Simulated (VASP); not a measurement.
A run of VASP 6.6.1 is set up as follows.

File INCAR:

```
PREC = Accurate
ENCUT = 520
EDIFF = 1E-7
ISMEAR = -1
SIGMA = 0.05
LREAL = F
LASPH = T
NELM = 100
ALGO = Normal
ISIF = 2
LWAVE = F
LCHARG = F
GGA = PS
NBANDS = 36
```

File KPOINTS:

```
Automatic mesh
0
Gamma
  7 7 3
```

File POSCAR:

```
HgTe
1.0
    4.5925184711      0.0000000000      0.0000000000
   -2.2962592355      3.9772376633      0.0000000000
    0.0000000000      0.0000000000     10.2823174708
Hg Te
3 3
Direct
    0.6838584700      0.0000000000      0.3333333333
    0.0000000000      0.6838584700      0.6666666667
    0.3161415300      0.3161415300      0.0000000000
    0.5144290500      0.0000000000      0.8333333333
    0.0000000000      0.5144290500      0.1666666667
    0.4855709500      0.4855709500      0.5000000000
```

Potentials or basis: VASP PAW PBE potentials, release 64 (Hg, Te).

Run with:

```sh
$ cat potpaw_PBE.64/Hg/POTCAR potpaw_PBE.64/Te/POTCAR > POTCAR
$ mpirun -np 1 vasp_std > vasp.out
```

Predict the largest force.

0.316 eV/Å.

Estimate the band gap on the k mesh.

0.69 eV, indirect (least direct gap 0.85 eV).

Predict the pressure.

0.2 GPa.

Forces on the atoms (eV/Å):
```
Hg  -0.074  0.000  0.000
Hg   0.037 -0.064  0.000
Hg   0.037  0.064  0.000
Te   0.316  0.000  0.000
Te  -0.158  0.274  0.000
Te  -0.158 -0.274  0.000
```

Caveat: the PAW data sets were made with another functional, which shifts forces and pressure a little; spin-orbit coupling is left out, which moves the levels of the heavy elements. A k mesh can miss the band edges.

Timing: the PBEsol single point behind this (6 atoms in its input) took 4.9 min of wall time on one MPI rank of AMD EPYC 7R13. The host was shared with other jobs, which can slow a run.
